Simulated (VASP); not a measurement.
# Ni (P6/mmm) in VASP: notebook

Runs on Ni. Level: LDA. Tasks: single point, relaxation of cell and atoms.

Program: VASP 6.6.1. These are calculated values, not measurements. Logs are shortened: lines on timing, memory, paths and dates and some standing lists are left out, and cuts for length are marked.

## Step 1: The cell of the first run

It takes space group P6/mmm (No. 191, hexagonal). The conventional cell has a = 4.037 Å, b = 4.037 Å, c = 2.426 Å, α = 90.00°, β = 90.00°, γ = 120.00°. Within 3.2 Å of Ni (site symmetry 6/mmm) lie 14 Ni at 2.43 to 2.63 Å. Within 3.1 Å of Ni (site symmetry -6m2) lie 11 Ni at 2.33 to 2.63 Å.

This isn't the form of Ni at room conditions, which is fcc.

## Step 2: Single point, LDA (11.42 Å³/atom)

File INCAR:

```
  ALGO = Normal
  EDIFF = 1E-7
  ENCUT = 520
  ISIF = 2
  ISMEAR = -1
  LASPH = T
  LCHARG = F
  LREAL = F
  LWAVE = F
  NBANDS = 22
  NELM = 60
  PREC = Accurate
  SIGMA = 0.1
```

File KPOINTS:

```
k-points
0
Gamma
  11 11 15
```

File POSCAR:

```
Ni
1.0
    4.0372693722      0.0000000000      0.0000000000
   -2.0186346861      3.4963778383      0.0000000000
    0.0000000000      0.0000000000      2.4262018407
Ni
3
Direct
    1.0000000000      0.0000000000      0.0000000000
    0.3333333333      0.6666666667      0.5000000000
    0.6666666667      0.3333333333      0.5000000000
```

Potentials or basis: VASP PAW LDA potentials, release 64 (Ni).

On the command line:

```console
cat potpaw_LDA.64/Ni/POTCAR > POTCAR
mpirun -np 1 vasp_std > vasp.out
```

OUTCAR:

```text
EDIFF = 1E-7
   ENCUT = 520
   ISIF = 2
   ISMEAR = -1
   LASPH = T
   LREAL = F
   NELM = 60
   PREC = Accurate

 ion  position               nearest neighbor table
   1  0.000  0.000  0.000-   2 2.63   3 2.63   2 2.63   3 2.63   3 2.63   3 2.63   2 2.63   2 2.63
                             3 2.63   3 2.63   2 2.63   2 2.63
   2  0.333  0.667  0.500-   3 2.33   3 2.33   3 2.33   1 2.63   1 2.63   1 2.63   1 2.63   1 2.63
                             1 2.63
   3  0.667  0.333  0.500-   2 2.33   2 2.33   2 2.33   1 2.63   1 2.63   1 2.63   1 2.63   1 2.63
                             1 2.63

  LATTYP: Found a hexagonal cell.
 ALAT       =     4.0372693722
 C/A-ratio  =     0.6009511918

  Lattice vectors:

 A1 = (   4.0372693722,   0.0000000000,   0.0000000000)
 A2 = (  -2.0186346861,   3.4963778383,   0.0000000000)
 A3 = (   0.0000000000,   0.0000000000,   2.4262018407)

Analysis of symmetry for initial positions (statically):
=====================================================================
 Subroutine PRICEL returns:
 Original cell was already a primitive cell.

 Routine SETGRP: Setting up the symmetry group for a
 hexagonal supercell.

 Subroutine GETGRP returns: Found 24 space group operations
 (whereof 24 operations were pure point group operations)
 out of a pool of 24 trial point group operations.

The static configuration has the point symmetry D_6h.

Analysis of symmetry for dynamics (positions and initial velocities):
=====================================================================
 Subroutine PRICEL returns:
 Original cell was already a primitive cell.

 Routine SETGRP: Setting up the symmetry group for a
 hexagonal supercell.

 Subroutine GETGRP returns: Found 24 space group operations
 (whereof 24 operations were pure point group operations)
 out of a pool of 24 trial point group operations.

The dynamic configuration has the point symmetry D_6h.

 Subroutine INISYM returns: Found 24 space group operations
 (whereof 24 operations are pure point group operations),
 and found     1 'primitive' translations

----------------------------------------------------------------------------------------

                                     Primitive cell

  volume of cell :      34.2478

  direct lattice vectors                    reciprocal lattice vectors
     4.037269372  0.000000000  0.000000000     0.247692167  0.143005139  0.000000000
    -2.018634686  3.496377838  0.000000000     0.000000000  0.286010279  0.000000000
     0.000000000  0.000000000  2.426201841     0.000000000  0.000000000  0.412166862

  length of vectors
     4.037269372  4.037269372  2.426201841     0.286010279  0.286010279  0.412166862

  position of ions in fractional coordinates (direct lattice)
     0.000000000  0.000000000  0.000000000
     0.333333333  0.666666667  0.500000000
     0.666666667  0.333333333  0.500000000

  ion indices of the primitive-cell ions
   primitive index   ion index
                 1           1
                 2           2
                 3           3

----------------------------------------------------------------------------------------

 KPOINTS: k-points

Automatic generation of k-mesh.
 Grid dimensions read from file:
 generate k-points for:   11   11   15

 Generating k-lattice:

  Cartesian coordinates                     Fractional coordinates (reciprocal lattice)
     0.022517470  0.013000467  0.000000000     0.090909091  0.000000000  0.000000000
     0.000000000  0.026000934  0.000000000     0.000000000  0.090909091  0.000000000
     0.000000000  0.000000000  0.027477791     0.000000000  0.000000000  0.066666667

  Length of vectors
     0.026000934  0.026000934  0.027477791

  Shift w.r.t. Gamma in fractional coordinates (k-lattice)
     0.000000000  0.000000000  0.000000000

 Subroutine IBZKPT returns following result:
 ===========================================

 Found    128 irreducible k-points:

 Following reciprocal coordinates:
            Coordinates               Weight
  0.000000  0.000000  0.000000      1.000000
  0.090909  0.000000  0.000000      6.000000
  0.181818  0.000000  0.000000      6.000000
  0.272727  0.000000  0.000000      6.000000
  0.363636 -0.000000  0.000000      6.000000
  0.454545  0.000000  0.000000      6.000000
[... 16 lines left out ...]
  0.090909  0.090909  0.066667     12.000000
  0.181818  0.090909  0.066667     24.000000
 [... further k-points ...]
   k-points           NKPTS =    128   k-points in BZ     NKDIM =    128   number of bands    NBANDS=     22
   number of dos      NEDOS =    301   number of ions     NIONS =      3
   total plane-waves  NPLWV =  16200
   dimension x,y,z NGX =    30 NGY =   30 NGZ =   18
   dimension x,y,z NGXF=    60 NGYF=   60 NGZF=   36
   ions per type =               3
   NGX,Y,Z   is equivalent  to a cutoff of  12.35, 12.35, 12.33 a.u.
   NGXF,Y,Z  is equivalent  to a cutoff of  24.71, 24.71, 24.67 a.u.
 SYSTEM =  unknown system
   PREC   = accura    normal or accurate (medium, high low for compatibility)
   ISTART =      0    job   : 0-new  1-cont  2-samecut
   ICHARG =      2    charge: 1-file 2-atom 10-const
   ISPIN  =      1    spin polarized calculation?
   LNONCOLLINEAR =      F non collinear calculations
   LSORBIT =      F    spin-orbit coupling
   LASPH  =      T    aspherical Exc in radial PAW
   ENCUT  =  520.0 eV  38.22 Ry    6.18 a.u.   7.51  7.51  4.51*2*pi/ulx,y,z
   NELM   =     60;   NELMIN=  2; NELMDL= -5     # of ELM steps
   EDIFF  = 0.1E-06   stopping-criterion for ELM
   LREAL  =      F    real-space projection
   EDIFFG = 0.1E-05   stopping-criterion for IOM
   NSW    =      0    number of steps for IOM
   IBRION =     -1    ionic relax: 0-MD 1-quasi-New 2-CG
   NFREE  =      0    steps in history (QN), initial steepest desc. (CG)
   ISIF   =      2    stress and relaxation
   ISYM   =      2    0-nonsym 1-usesym 2-fastsym
   POTIM  = 0.5000    time-step for ionic-motion
   TEBEG  =    0.0;   TEEND  =   0.0 temperature during run
   PSTRESS=    0.0 pullay stress
   NELECT =      30.0000    total number of electrons
   NUPDOWN=      -1.0000    fix difference up-down
   EMIN   =  10.00;   EMAX   =-10.00  energy-range for DOS
   EFERMI =   0.00;   METHOD = LEGACY
   ISMEAR =    -1;   SIGMA  =   0.10  broadening in eV -4-tet -1-fermi 0-gaus
   EFERMI_NEDOS =   21; number of points for ismear=-14 and -15
   IALGO  =     38    algorithm
   IMIX   =      4    mixing-type and parameters
     AMIX     =   0.40;   BMIX     =  1.00
     AMIX_MAG =   1.60;   BMIX_MAG =  1.00
  volume/ion in A,a.u.               =      11.42        77.04
  Fermi-wavevector in a.u.,A,eV,Ry     =   1.566406  2.960077 33.383618  2.453627
  Thomas-Fermi vector in A             =   2.668738
   LORBIT       =      0    0 simple, 1 ext, 2 COOP (PROOUT), +10 PAW based schemes
   GGA     = CA    functional components
   LHFCALC =     F    Hartree Fock is set to
   AEXX    =    0.0000 exact exchange contribution
   IVDW    =     0    specifies the selected vdW correction
   LEPSILON=     F    determine dielectric tensor
   LRPA    =     F    only Hartree local field effects (RPA)
 non-spin polarized calculation
  energy-cutoff  :      520.00
  volume of cell :       34.25
 maximum number of plane-waves:       939
 NGX is ok and might be reduce to    30
   NGX = 15   NGY = 15   NGZ =  9

 number of electron      29.9999983 magnetization

 Free energy of the ion-electron system (eV)
  ---------------------------------------------------
  ext. energy  EPLUGINS =         0.00000000
  ---------------------------------------------------
  free energy    TOTEN  =       -19.13518705 eV

  energy without entropy =      -18.86622198  energy(sigma->0) =      -19.00070451

 E-fermi :   8.2421     XC(G=0): -13.3189

 val. band max:        8.2399356510   @ k =   0.3636   0.0909   0.1333
 cond. band min:       8.2448094708   @ k =   0.3636   0.0909   0.2667
 fundamental gap:      0.0048738198
 Fermi energy:         8.2420778575

 k-point     1 :       0.0000    0.0000    0.0000
  band No.  band energies     occupation
      1      -0.2660      2.00000
      2       4.6044      2.00000
      3       5.6882      2.00000
      4       5.6882      2.00000
      5       5.7087      2.00000
      6       5.7087      2.00000
[... 14 lines left out ...]
     21      16.3514      0.00000
     22      16.4797      0.00000

 k-point     2 :       0.0909    0.0000    0.0000
  band No.  band energies     occupation
      1      -0.1569      2.00000
      2       4.6084      2.00000
      3       5.3841      2.00000
      4       5.5419      2.00000
      5       5.6500      2.00000
      6       5.9309      2.00000
[... 14 lines left out ...]
     21      16.9455      0.00000
     22      17.4616      0.00000

 k-point     3 :       0.1818    0.0000    0.0000
  band No.  band energies     occupation
      1       0.1664      2.00000
      2       4.5713      2.00000
      3       5.0530      2.00000
      4       5.4249      2.00000
      5       5.4759      2.00000
      6       5.9768      2.00000
[... 14 lines left out ...]
     21      18.0251      0.00000
     22      19.6163      0.00000

 k-point     4 :       0.2727    0.0000    0.0000
  band No.  band energies     occupation
      1       0.6914      2.00000
      2       4.3729      2.00000
      3       4.7065      2.00000
      4       5.2618      2.00000
      5       5.4856      2.00000
      6       5.9201      2.00000
[... 14 lines left out ...]
     21      19.4487      0.00000
     22      22.0260      0.00000

 k-point     5 :       0.3636   -0.0000    0.0000
  band No.  band energies     occupation
      1       1.3940      2.00000
      2       3.9376      2.00000
      3       4.2756      2.00000
      4       5.3249      2.00000
      5       5.5466      2.00000
      6       5.8033      2.00000
[... 14 lines left out ...]
     21      21.1659      0.00000
     22      24.4707      0.00000

 k-point     6 :       0.4545    0.0000    0.0000
  band No.  band energies     occupation
      1       2.2308      2.00000
      2       3.1303      2.00000
      3       4.1044      2.00000
      4       5.4784      2.00000
      5       5.6119      2.00000
      6       5.6493      2.00000
[... 14 lines left out ...]
     21      23.1296      0.00000
     22      24.5841      0.00000

 k-point     7 :       0.0909    0.0909    0.0000
  band No.  band energies     occupation
      1       0.0592      2.00000
      2       4.5934      2.00000
      3       5.1685      2.00000
      4       5.2985      2.00000
      5       5.7193      2.00000
      6       5.9359      2.00000
[... 324 lines left out ...]
      6       5.9722      2.00000
[... 14 lines left out ...]
     21      19.5291      0.00000
     22      22.1292      0.00000

 k-point    21 :       0.3636   -0.0000    0.0667
  band No.  band energies     occupation
      1       1.5044      2.00000
      2       4.0205      2.00000
      3       4.3393      2.00000
      4       5.3485      2.00000
      5       5.5453      2.00000
      6       5.8547      2.00000
[... 14 lines left out ...]
     21      21.2504      0.00000
     22      24.5719      0.00000

 k-point    22 :       0.4545    0.0000    0.0667
  band No.  band energies     occupation
      1       2.3338      2.00000
      2       3.2231      2.00000
      3       4.1735      2.00000
      4       5.5121      2.00000
      5       5.6116      2.00000
      6       5.6961      2.00000
[... 14 lines left out ...]
     21      23.2092      0.00000
     22      24.6841      0.00000

 k-point    23 :       0.0909    0.0909    0.0667
  band No.  band energies     occupation
      1       0.1787      2.00000
      2       4.6689      2.00000
      3       5.1907      2.00000
      4       5.2901      2.00000
      5       5.7526      2.00000
      6       5.8942      2.00000
[... 14 lines left out ...]
     21      18.6351      0.00000
     22      18.6922      0.00000

 k-point    24 :       0.1818    0.0909    0.0667
  band No.  band energies     occupation
      1       0.6001      2.00000
      2       4.5410      2.00000
      3       4.8836      2.00000
      4       5.2168      2.00000
      5       5.6597      2.00000
      6       5.9899      2.00000
[... 14 lines left out ...]
     21      20.0648      0.00000
     22      20.9951      0.00000

 [... further k-points ...]

------------------------ aborting loop because EDIFF is reached ----------------------------------------

  FORCE on cell =-STRESS in cart. coord.  units (eV):
  Direction    XX          YY          ZZ          XY          YZ          ZX
  --------------------------------------------------------------------------------------
  -------------------------------------------------------------------------------------
  Total       -4.4970210     -4.4970210     -4.3893295      0.0000000      0.0000000      0.0000000
  in kB     -210.3790483   -210.3790483   -205.3410386      0.0000000      0.0000000      0.0000000
  external PRESSURE =    -208.6997117 kB  Pullay stress =       0.0000000 kB

 VOLUME and BASIS-vectors are now :
 -----------------------------------------------------------------------------
  energy-cutoff  :      520.00
  volume of cell :       34.25
      direct lattice vectors                 reciprocal lattice vectors
     4.037269372  0.000000000  0.000000000     0.247692167  0.143005139  0.000000000
    -2.018634686  3.496377838  0.000000000     0.000000000  0.286010279  0.000000000
     0.000000000  0.000000000  2.426201841     0.000000000  0.000000000  0.412166862

 POSITION                                       TOTAL-FORCE (eV/Angst)
 -----------------------------------------------------------------------------------
      0.00000      0.00000      0.00000         0.000000      0.000000      0.000000
     -0.00000      2.33092      1.21310        -0.000000     -0.000000     -0.000000
      2.01863      1.16546      1.21310         0.000000      0.000000      0.000000
 -----------------------------------------------------------------------------------
    total drift:                               -0.000000      0.000000      0.000000

  FREE ENERGIE OF THE ION-ELECTRON SYSTEM (eV)
  ---------------------------------------------------
  free  energy   TOTEN  =       -19.1351870520 eV

  energy  without entropy=      -18.8662219751  energy(sigma->0) =      -19.00070451
```

Wall time 2.6 min (1 thread of Intel Xeon 8259CL, shared host); peak memory 0.19 GiB.

What came out:

| Quantity | Value |
| --- | --- |
| Free energy | -19.1352 eV |
| Pressure | -20.9 GPa |
| Band gap on the k mesh | zero (bands 15 and 16 overlap by 0.50 eV) |

Stress tensor (GPa, compression positive):
```
-21.04   0.00   0.00
  0.00 -21.04   0.00
  0.00   0.00 -20.53
```

Caveat: the cell stands under tension; the run has no spin polarisation. Spin polarisation is off, so any magnetic state and its effect on volume and gap are missing.

(Part 1 of 2 ends here.)
